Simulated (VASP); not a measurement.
# ZnC2 (I4/mmm) in VASP: notebook

ZnC2 is run at these levels: PBEsol; tasks: single point.

Program: VASP 6.6.1. These are calculated values, not measurements. Logs are shortened: lines on timing, memory, paths and dates and some standing lists are left out, and cuts for length are marked.

## Step 1: The cell of the first run

The structure is tetragonal, space group I4/mmm (No. 139). The conventional cell has a = 3.300 Å, b = 3.300 Å, c = 5.070 Å, α = 90.00°, β = 90.00°, γ = 90.00°. Zn (site symmetry 4/mmm) has 10 C at 1.91 to 2.41 Å within 2.5 Å. Within 1.7 Å of C (site symmetry 4mm) lie 1 C at 1.24 Å.

## Step 2: Single point, PBEsol

Contents of INCAR:

```
  PREC = Accurate
  ENCUT = 600
  EDIFF = 1E-6
  ISMEAR = 0
  SIGMA = 0.01
  LREAL = False
  LASPH = True
  NELM = 120
  ALGO = Normal
  ISIF = 2
  LWAVE = False
  LCHARG = False
  GGA = PS
  NBANDS = 17
  GGA_COMPAT = False
```

Contents of KPOINTS:

```
Automatic mesh
0
Gamma
  8 8 8
```

Contents of POSCAR:

```
ZnC2
1.0
   -1.6498974892      1.6498974892      2.5349825372
    1.6498974892     -1.6498974892      2.5349825372
    1.6498974892      1.6498974892     -2.5349825372
Zn C
1 2
Direct
    0.0000000000      0.0000000000      0.0000000000
    0.6226438793      0.6226438793      0.0000000000
    0.3773561207      0.3773561207      0.0000000000
```

Potentials or basis: VASP PAW PBE potentials, release 64 (Zn, C).

Command:

```
$ cat potpaw_PBE.64/Zn/POTCAR potpaw_PBE.64/C/POTCAR > POTCAR
$ mpirun -np 1 vasp_std > vasp.out
```

OUTCAR:

```text
PREC = Accurate
   ENCUT = 600
   EDIFF = 1E-6
   ISMEAR = 0
   LREAL = False
   LASPH = True
   NELM = 120
   ISIF = 2
   GGA = PS

 ion  position               nearest neighbor table
   1  0.000  0.000  0.000-   2 1.91   3 1.91   2 2.41   3 2.41   2 2.41   2 2.41   2 2.41   3 2.41
                             3 2.41   3 2.41
   2  0.623  0.623  0.000-   3 1.24   1 1.91   1 2.41   1 2.41   1 2.41   1 2.41
   3  0.377  0.377  0.000-   2 1.24   1 1.91   1 2.41   1 2.41   1 2.41   1 2.41

  LATTYP: Found a body centered tetragonal cell.
 ALAT       =     3.2997949784
 C/A-ratio  =     1.5364485089

  Lattice vectors:

 A1 = (  -1.6498974892,   1.6498974892,   2.5349825372)
 A2 = (   1.6498974892,  -1.6498974892,   2.5349825372)
 A3 = (   1.6498974892,   1.6498974892,  -2.5349825372)

Analysis of symmetry for initial positions (statically):
=====================================================================
 Subroutine PRICEL returns:
 Original cell was already a primitive cell.

 Routine SETGRP: Setting up the symmetry group for a
 body centered tetragonal supercell.

 Subroutine GETGRP returns: Found 16 space group operations
 (whereof 16 operations were pure point group operations)
 out of a pool of 16 trial point group operations.

The static configuration has the point symmetry D_4h.

Analysis of symmetry for dynamics (positions and initial velocities):
=====================================================================
 Subroutine PRICEL returns:
 Original cell was already a primitive cell.

 Routine SETGRP: Setting up the symmetry group for a
 body centered tetragonal supercell.

 Subroutine GETGRP returns: Found 16 space group operations
 (whereof 16 operations were pure point group operations)
 out of a pool of 16 trial point group operations.

The dynamic configuration has the point symmetry D_4h.

 Subroutine INISYM returns: Found 16 space group operations
 (whereof 16 operations are pure point group operations),
 and found     1 'primitive' translations

----------------------------------------------------------------------------------------

                                     Primitive cell

  volume of cell :      27.6025

  direct lattice vectors                    reciprocal lattice vectors
    -1.649897489  1.649897489  2.534982537     0.000000000  0.303049131  0.197240018
     1.649897489 -1.649897489  2.534982537     0.303049131  0.000000000  0.197240018
     1.649897489  1.649897489 -2.534982537     0.303049131  0.303049131  0.000000000

  length of vectors
     3.445353380  3.445353380  3.445353380     0.361583186  0.361583186  0.428576191

  position of ions in fractional coordinates (direct lattice)
     0.000000000  0.000000000  0.000000000
     0.622643879  0.622643879  0.000000000
     0.377356121  0.377356121  0.000000000

  ion indices of the primitive-cell ions
   primitive index   ion index
                 1           1
                 2           2
                 3           3

----------------------------------------------------------------------------------------

 KPOINTS: Automatic mesh

Automatic generation of k-mesh.
 Grid dimensions read from file:
 generate k-points for:    8    8    8

 Generating k-lattice:

  Cartesian coordinates                     Fractional coordinates (reciprocal lattice)
     0.000000000  0.037881141  0.024655002     0.125000000  0.000000000  0.000000000
     0.037881141  0.000000000  0.024655002     0.000000000  0.125000000  0.000000000
     0.037881141  0.037881141  0.000000000     0.000000000  0.000000000  0.125000000

  Length of vectors
     0.045197898  0.045197898  0.053572024

  Shift w.r.t. Gamma in fractional coordinates (k-lattice)
     0.000000000  0.000000000  0.000000000

 Subroutine IBZKPT returns following result:
 ===========================================

 Found     59 irreducible k-points:

 Following reciprocal coordinates:
            Coordinates               Weight
  0.000000  0.000000  0.000000      1.000000
  0.125000  0.000000 -0.000000      8.000000
  0.250000  0.000000 -0.000000      8.000000
  0.375000  0.000000 -0.000000      8.000000
  0.500000  0.000000 -0.000000      4.000000
  0.125000  0.125000 -0.000000      8.000000
[... 16 lines left out ...]
  0.250000  0.125000  0.125000     16.000000
  0.375000  0.125000  0.125000      8.000000
 [... further k-points ...]
   k-points           NKPTS =     59   k-points in BZ     NKDIM =     59   number of bands    NBANDS=     17
   number of dos      NEDOS =    301   number of ions     NIONS =      3
   total plane-waves  NPLWV =  21952
   dimension x,y,z NGX =    28 NGY =   28 NGZ =   28
   dimension x,y,z NGXF=    56 NGYF=   56 NGZF=   56
   ions per type =               1   2
   NGX,Y,Z   is equivalent  to a cutoff of  13.51, 13.51, 13.51 a.u.
   NGXF,Y,Z  is equivalent  to a cutoff of  27.02, 27.02, 27.02 a.u.
 SYSTEM =  unknown system
   PREC   = accura    normal or accurate (medium, high low for compatibility)
   ISTART =      0    job   : 0-new  1-cont  2-samecut
   ICHARG =      2    charge: 1-file 2-atom 10-const
   ISPIN  =      1    spin polarized calculation?
   LNONCOLLINEAR =      F non collinear calculations
   LSORBIT =      F    spin-orbit coupling
   LASPH  =      T    aspherical Exc in radial PAW
   ENCUT  =  600.0 eV  44.10 Ry    6.64 a.u.   6.88  6.88  6.88*2*pi/ulx,y,z
   NELM   =    120;   NELMIN=  2; NELMDL= -5     # of ELM steps
   EDIFF  = 0.1E-05   stopping-criterion for ELM
   LREAL  =      F    real-space projection
   EDIFFG = 0.1E-04   stopping-criterion for IOM
   NSW    =      0    number of steps for IOM
   IBRION =     -1    ionic relax: 0-MD 1-quasi-New 2-CG
   NFREE  =      0    steps in history (QN), initial steepest desc. (CG)
   ISIF   =      2    stress and relaxation
   ISYM   =      2    0-nonsym 1-usesym 2-fastsym
   POTIM  = 0.5000    time-step for ionic-motion
   TEBEG  =    0.0;   TEEND  =   0.0 temperature during run
   PSTRESS=    0.0 pullay stress
   NELECT =      20.0000    total number of electrons
   NUPDOWN=      -1.0000    fix difference up-down
   EMIN   =  10.00;   EMAX   =-10.00  energy-range for DOS
   EFERMI =   0.00;   METHOD = LEGACY
   ISMEAR =     0;   SIGMA  =   0.01  broadening in eV -4-tet -1-fermi 0-gaus
   EFERMI_NEDOS =   21; number of points for ismear=-14 and -15
   IALGO  =     38    algorithm
   IMIX   =      4    mixing-type and parameters
     AMIX     =   0.40;   BMIX     =  1.00
     AMIX_MAG =   1.60;   BMIX_MAG =  1.00
  volume/ion in A,a.u.               =       9.20        62.09
  Fermi-wavevector in a.u.,A,eV,Ry     =   1.470399  2.778651 29.416792  2.162073
  Thomas-Fermi vector in A             =   2.585660
   LORBIT       =      0    0 simple, 1 ext, 2 COOP (PROOUT), +10 PAW based schemes
   GGA     = PS    functional components
   LHFCALC =     F    Hartree Fock is set to
   AEXX    =    0.0000 exact exchange contribution
   IVDW    =     0    specifies the selected vdW correction
   LEPSILON=     F    determine dielectric tensor
   LRPA    =     F    only Hartree local field effects (RPA)
 non-spin polarized calculation
 Gauss-broadening in eV      SIGMA  =   0.01
  energy-cutoff  :      600.00
  volume of cell :       27.60
 maximum number of plane-waves:       938
   NGX = 13   NGY = 13   NGZ = 13

 number of electron      20.0000009 magnetization

 Free energy of the ion-electron system (eV)
  ---------------------------------------------------
  ext. energy  EPLUGINS =         0.00000000
  ---------------------------------------------------
  free energy    TOTEN  =       -17.03239934 eV

  energy without entropy =      -17.03239934  energy(sigma->0) =      -17.03239934

 E-fermi :   5.0319     XC(G=0): -12.2456

 val. band max:        4.9191364201   @ k =  -0.2500   0.3750   0.2500
 cond. band min:       5.6405958450   @ k =   0.5000   0.5000  -0.0000
 fundamental gap:      0.7214594249
 Fermi energy:         5.0318599141

 k-point     1 :       0.0000    0.0000    0.0000
  band No.  band energies     occupation
      1     -11.9941      2.00000
      2      -3.6697      2.00000
      3      -2.2297      2.00000
      4      -2.2297      2.00000
      5      -2.0875      2.00000
      6      -1.9464      2.00000
[... 9 lines left out ...]
     16      16.5411      0.00000
     17      16.6288      0.00000

 k-point     2 :       0.1250    0.0000   -0.0000
  band No.  band energies     occupation
      1     -11.8125      2.00000
      2      -3.7612      2.00000
      3      -2.2963      2.00000
      4      -2.2197      2.00000
      5      -2.0853      2.00000
      6      -2.0158      2.00000
[... 9 lines left out ...]
     16      16.0011      0.00000
     17      16.8494      0.00000

 k-point     3 :       0.2500    0.0000   -0.0000
  band No.  band energies     occupation
      1     -11.3153      2.00000
      2      -4.1608      2.00000
      3      -2.5181      2.00000
      4      -2.3728      2.00000
      5      -2.0568      2.00000
      6      -1.9853      2.00000
[... 9 lines left out ...]
     16      17.0753      0.00000
     17      18.8740      0.00000

 k-point     4 :       0.3750    0.0000   -0.0000
  band No.  band energies     occupation
      1     -10.6887      2.00000
      2      -4.9044      2.00000
      3      -2.8058      2.00000
      4      -2.5860      2.00000
      5      -1.9372      2.00000
      6      -1.8696      2.00000
[... 9 lines left out ...]
     16      18.1667      0.00000
     17      21.1572      0.00000
[... 343 lines left out ...]
      1     -10.9373      2.00000
      2      -4.1740      2.00000
      3      -2.7190      2.00000
      4      -2.5005      2.00000
      5      -1.9575      2.00000
      6      -1.9331      2.00000
[... 9 lines left out ...]
     16      19.0923      0.00000
     17      19.9854      0.00000

 k-point    23 :       0.2500    0.1250    0.1250
  band No.  band energies     occupation
      1     -10.4477      2.00000
      2      -4.5983      2.00000
      3      -2.8076      2.00000
      4      -2.6407      2.00000
      5      -1.8840      2.00000
      6      -1.7949      2.00000
[... 9 lines left out ...]
     16      20.2144      0.00000
     17      21.7160      0.00000

 k-point    24 :       0.3750    0.1250    0.1250
  band No.  band energies     occupation
      1     -10.2125      2.00000
      2      -4.8011      2.00000
      3      -2.8050      2.00000
      4      -2.7255      2.00000
      5      -1.8296      2.00000
      6      -1.8034      2.00000
[... 9 lines left out ...]
     16      20.4247      0.00000
     17      22.3719      0.00000

 [... further k-points ...]

------------------------ aborting loop because EDIFF is reached ----------------------------------------

  FORCE on cell =-STRESS in cart. coord.  units (eV):
  Direction    XX          YY          ZZ          XY          YZ          ZX
  --------------------------------------------------------------------------------------
  -------------------------------------------------------------------------------------
  Total        5.5748423      5.5748423      5.7702766      0.0000000      0.0000000     -0.0000000
  in kB      323.5893997    323.5893997    334.9332996      0.0000000      0.0000000     -0.0000000
  external PRESSURE =     327.3706997 kB  Pullay stress =       0.0000000 kB

 VOLUME and BASIS-vectors are now :
 -----------------------------------------------------------------------------
  energy-cutoff  :      600.00
  volume of cell :       27.60
      direct lattice vectors                 reciprocal lattice vectors
    -1.649897489  1.649897489  2.534982537     0.000000000  0.303049131  0.197240018
     1.649897489 -1.649897489  2.534982537     0.303049131  0.000000000  0.197240018
     1.649897489  1.649897489 -2.534982537     0.303049131  0.303049131  0.000000000

 POSITION                                       TOTAL-FORCE (eV/Angst)
 -----------------------------------------------------------------------------------
      0.00000      0.00000      0.00000         0.000000      0.000000     -0.000000
      0.00000      0.00000      3.15678        -0.000000     -0.000000      0.115468
      0.00000      0.00000      1.91318         0.000000      0.000000     -0.115468
 -----------------------------------------------------------------------------------
    total drift:                                0.000000      0.000000      0.000000

  FREE ENERGIE OF THE ION-ELECTRON SYSTEM (eV)
  ---------------------------------------------------
  free  energy   TOTEN  =       -17.0323993432 eV

  energy  without entropy=      -17.0323993432  energy(sigma->0) =      -17.03239934
```

Wall time 36 s (1 thread of Intel Xeon 8481C, shared host); peak memory 0.18 GiB.

Results:

| Item | Value |
| --- | --- |
| Free energy | -17.0324 eV |
| Pressure | 32.7 GPa |
| Largest force | 0.115 eV/Å |
| Band gap on the k mesh | 0.72 eV (least direct gap 2.89 eV) |

Forces in eV/Å, atoms in the order of the input:
```
Zn   0.000  0.000  0.000
C    0.000  0.000  0.115
C    0.000  0.000 -0.115
```

Caveat: the cell stands under pressure; the PAW data sets were made with another functional, which shifts forces and pressure a little.

## Step 3: Single point, PBEsol

This run uses another cell than the first one, of 11.65 Å³/atom.

Contents of INCAR:

```
PREC     = Accurate       # precision mode
ENCUT    = 600            # plane-wave cutoff, eV
EDIFF    = 1E-6           # SCF threshold, eV
ISMEAR   = 0              # smearing method
SIGMA    = 0.01           # smearing width, eV
LREAL    = False          # projectors in reciprocal space
LASPH    = True           # aspherical terms in the spheres
NELM     = 120            # most SCF steps
ALGO     = Normal         # electronic algorithm
ISIF     = 2              # what is computed and relaxed
LWAVE    = False          # write WAVECAR
LCHARG   = False          # write CHGCAR
GGA      = PS             # functional
NBANDS   = 17             # bands
GGA_COMPAT= False
```

Contents of KPOINTS:

```
regular mesh
0
Gamma
  8 8 8
```

Contents of POSCAR:

```
ZnC2
1.0
   -1.8609692837      1.8609692837      2.5231954889
    1.8609692837     -1.8609692837      2.5231954889
    1.8609692837      1.8609692837     -2.5231954889
Zn C
1 2
Direct
    0.0000000000      0.0000000000      0.0000000000
    0.6232797312      0.6232797312      0.0000000000
    0.3767202688      0.3767202688      0.0000000000
```

Potentials or basis: VASP PAW PBE potentials, release 64 (Zn, C).

Command:

```
$ cat potpaw_PBE.64/Zn/POTCAR potpaw_PBE.64/C/POTCAR > POTCAR
$ mpirun -np 1 vasp_std > vasp.out
```

Run time: 49 s. Hardware: 1 thread of Intel Xeon 8481C, shared host; peak memory 0.19 GiB.

It converged, with:

| Quantity | Value |
| --- | --- |
| Free energy | -17.7903 eV |
| Pressure | 6.4 GPa |
| Largest force | 0.089 eV/Å |
| Band gap on the k mesh | 2.52 eV (least direct gap 3.83 eV) |

Forces on the atoms (eV/Å):
```
Zn   0.000  0.000  0.000
C    0.000  0.000  0.089
C    0.000  0.000 -0.089
```

Stress tensor (GPa, compression positive):
```
5.93 0.00 0.00
0.00 5.93 0.00
0.00 0.00 7.21
```

Levels at points of the mesh, in eV from the valence-band top:
| k point | band 6 | band 7 | band 8 | band 9 | band 10 | band 11 | band 12 | band 13 | band 14 | band 15 |
| --- | --- | --- | --- | --- | --- | --- | --- | --- | --- | --- |
| (0.00, 0.00, 0.00) | -5.88 | -4.26 | -3.48 | -1.11 | -1.11 | 4.24 | 4.24 | 8.09 | 9.91 | 9.91 |
| (0.50, 0.00, 0.00) | -5.78 | -5.06 | -3.32 | -1.33 | -0.77 | 3.26 | 3.90 | 6.79 | 8.18 | 10.84 |
| (0.50, 0.50, 0.00) | -5.72 | -5.25 | -5.23 | -3.23 | -1.81 | 2.52 | 7.41 | 7.92 | 8.40 | 9.54 |
| (0.50, 0.50, 0.50) | -5.78 | -5.78 | -3.44 | -3.44 | -2.18 | 4.64 | 6.85 | 7.60 | 7.60 | 11.44 |

Caveat: the cell stands under pressure; the PAW data sets were made with another functional, which shifts forces and pressure a little. A k mesh can miss the band edges.

## Step 4: Single point, PBEsol

This run uses another cell than the first one, of 12.34 Å³/atom.

Contents of INCAR:

```
PREC = Accurate
ENCUT = 600
EDIFF = 1E-6
ISMEAR = 0
SIGMA = 0.01
LREAL = F
LASPH = T
NELM = 120
ALGO = Normal
ISIF = 2
LWAVE = F
LCHARG = F
GGA = PS
NBANDS = 17
GGA_COMPAT = F
```

KPOINTS is that of step 3.

Contents of POSCAR:

```
ZnC2
1.0
   -1.9165343914      1.9165343914      2.5196816883
    1.9165343914     -1.9165343914      2.5196816883
    1.9165343914      1.9165343914     -2.5196816883
Zn C
1 2
Direct
    0.0000000000      0.0000000000      0.0000000000
    0.6234115325      0.6234115325      0.0000000000
    0.3765884675      0.3765884675      0.0000000000
```

Command:

```
$ cat potpaw_PBE.64/Zn/POTCAR potpaw_PBE.64/C/POTCAR > POTCAR
$ mpirun -np 1 vasp_std > vasp.out
```

Run time: 31 s. Hardware: 1 thread of Intel Xeon 8481C, shared host; peak memory 0.19 GiB.

It converged, with:

- Free energy: -17.8478 eV
- Pressure: 3.3 GPa
- Largest force: 0.085 eV/Å
- Band gap on the k mesh: 2.97 eV (least direct gap 3.90 eV)

Forces in eV/Å, atoms in the order of the input:
```
Zn   0.000  0.000  0.000
C    0.000  0.000  0.085
C    0.000  0.000 -0.085
```

Stress tensor (GPa, compression positive):
```
2.91 0.00 0.00
0.00 2.91 0.00
0.00 0.00 4.14
```

Levels at points of the mesh, in eV from the valence-band top:
```csv
k point,band 8,band 9,band 10,band 11,band 12,band 13
"(0.00, 0.00, 0.00)",-3.46,-0.85,-0.85,4.55,4.55,8.06
"(0.50, 0.00, 0.00)",-2.98,-1.13,-0.64,3.33,4.03,6.81
"(0.50, 0.50, 0.00)",-4.70,-3.03,-1.38,2.97,7.57,8.05
"(0.50, 0.50, 0.50)",-3.08,-3.08,-2.12,4.93,6.98,7.70
```

Caveat: the cell stands under pressure; the PAW data sets were made with another functional, which shifts forces and pressure a little.

[end of part 1 of 2]
